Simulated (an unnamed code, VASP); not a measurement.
## BAs in VASP and in the unnamed code

```xyz
2
Lattice="0.0000 2.3921 2.3921 2.3921 0.0000 2.3921 2.3921 2.3921 0.0000" Properties=species:S:1:pos:R:3 pbc="T T T"
B     0.0000    0.0000    0.0000
As    3.5882    3.5882    3.5882
```

Alike in both runs: functional r2SCAN; k mesh 6 × 6 × 6; no spin polarisation.

The unnamed code relaxed the structure, and its values are those at the end. VASP's run is a single point on that final structure, the one shown.

```csv
,VASP,unnamed code
version,VASP 6.6.1,unnamed code
potentials or method,"VASP PAW PBE potentials, release 64 (B, As), cutoff 550 eV","plane waves, PAW"
occupations,"gaussian, width 0.01 eV",fixed
valence electrons in the cell,8,18
```

VASP gave:

```
pressure (GPa) : 0.2
```

Q: Which values does the unnamed code return?

A: Pressure (GPa): 0.0.

VASP's potentials were made for PBE, not for r2SCAN. VASP's potentials hold 8 valence electrons a cell and the unnamed code's 18, so a difference there can come from the potentials and not from the codes.
